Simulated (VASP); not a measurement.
Set up this calculation in VASP 6.6.1, as the native input.

- Task: single point
- Functional: PBE
- Dispersion: D3(BJ)
- Potentials or basis: VASP PAW PBE potentials, release 64 (C, W_sv, O, S)
- Cutoff: 520 eV
- k mesh: 4 × 3 × 1
- Occupations: gaussian, width 0.1 eV
- Spin: no spin polarisation
- Dipole correction: yes
- Further INCAR settings: LREAL = Auto; ALGO = Normal; EDIFF = 1e-06; NBANDS = 136

The structure of W12C12SO2 lies in POSCAR:

```
W12C12SO2
1.0
    5.6653313018      0.0000000000      0.0000000000
    0.0000000000      5.8038113749      0.0000000000
    0.0000000000      0.0000000000     26.1526561044
C W O S
12 12 2 1
Direct
    0.2500000000      0.0000000000      0.3058962718
    0.2500000000      0.5000000000      0.3058962718
    0.7500000000      0.0000000000      0.3058962718
    0.7500000000      0.5000000000      0.3058962718
    0.2500000000      0.7500000000      0.4019906813
    0.2500000000      0.2500000000      0.4019906813
    0.7500000000      0.7500000000      0.4019906813
    0.7500000000      0.2500000000      0.4019906813
    0.2491509131      0.4995309372      0.4967225785
    0.2490139576      0.0030922917      0.5007501029
    0.7490331386      0.5000306837      0.4979929593
    0.7490695572     -0.0015999759      0.4987624897
    0.0000000000      0.7500000000      0.3379277417
    0.0000000000      0.2500000000      0.3379277417
    0.5000000000      0.7500000000      0.3379277417
    0.5000000000      0.2500000000      0.3379277417
   -0.0014394651      0.4985828607      0.4344494752
    0.0003977302      0.0009433051      0.4345125777
    0.5003570955      0.4985810533      0.4344718896
    0.4987618940      0.0009065067      0.4345208338
   -0.0042177175      0.2503227456      0.5317259304
   -0.0027981409      0.7503342654      0.5279519129
    0.5018374790      0.2502966384      0.5317084832
    0.5011143612      0.7503353721      0.5279904772
   -0.2516887964      0.2319769760      0.5845908753
   -0.7502755021      0.5391664312      0.6450973896
   -0.7509711522      0.5163393515      0.5887140275
```

The input as run:

INCAR

```
SYSTEM = W12C12SO2
ALGO     = Normal         ! electronic algorithm
DIPOL    = 0.5 0.5 0.439
EDIFF    = 1E-6           ! SCF threshold, eV
ENCUT    = 520            ! plane-wave cutoff, eV
GGA      = PE             ! functional
IDIPOL   = 3            
ISIF     = 2              ! what is computed and relaxed
ISMEAR   = 0              ! smearing method
IVDW     = 12             ! dispersion correction
LASPH    = .TRUE.         ! aspherical terms in the spheres
LCHARG   = .TRUE.         ! write CHGCAR
LDIPOL   = .TRUE.       
LELF     = .TRUE.         ! ELF
LREAL    = Auto         
LVACPOTAV= .TRUE.       
LVHAR    = .TRUE.       
LWAVE    = .FALSE.        ! write WAVECAR
NBANDS   = 136            ! bands
NELM     = 80             ! most SCF steps
PREC     = Accurate       ! precision mode
SIGMA    = 0.1            ! smearing width, eV
```

KPOINTS

```
k-points
0
G
  4 3 1
  0 0 0
```

Potentials or basis: VASP PAW PBE potentials, release 64 (C, W_sv, O, S).

The run is started by

```bash
$ cat potpaw_PBE.64/C/POTCAR potpaw_PBE.64/W_sv/POTCAR potpaw_PBE.64/O/POTCAR potpaw_PBE.64/S/POTCAR > POTCAR
$ mpirun -np 1 vasp_std > vasp.out
```

Results of the run:

```
Largest force              : 2.564 eV/Å
Band gap on the k mesh     : zero (bands 117 and 118 overlap by 0.71 eV)
Dispersion energy per atom : -0.312 eV
```

Caveat: the k points lie up to 0.36 Å⁻¹ apart, too coarse for converged energies and pressures of a metal; spin-orbit coupling is left out, which moves the levels of the heavy elements.

Run time: 60 min on 1 thread of Intel Xeon 8259CL, on a shared host, peak memory 1.1 GiB.
